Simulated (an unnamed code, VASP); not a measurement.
GaN in VASP and in the unnamed code

```
Ga N
1.0
     2.96720    0.00000    0.00000
    -1.48360    2.56967    0.00000
     0.00000    0.00000    5.03293
Ga N
2 2
Cartesian
  0.0000 0.0000 0.0000
  0.0000 0.0000 2.5165
  0.0000 1.7131 1.2582
  1.4836 0.8566 3.7747
```

Alike in both runs: task single point; functional PBE; k mesh 12 × 12 × 6; occupations fermi-dirac, width 0.02 eV; no spin polarisation.

|  | VASP | unnamed code |
| --- | --- | --- |
| version | VASP 6.6.1 | unnamed code |
| potentials or method | VASP PAW PBE potentials, release 64 (Ga_d, N) | plane waves, PAW |
| plane-wave cutoff (eV) | 520 | 420 |
| valence electrons in the cell | 36 | 36 |

```tsv
	VASP	unnamed code	unnamed code less VASP
gap on the k mesh at the Fermi level (eV)	1.32	1.33	+0.011
pressure (GPa)	9.0	8.2	-0.78
traceless stress, the component that is largest in VASP (GPa)	0.93	0.90	-0.034
```
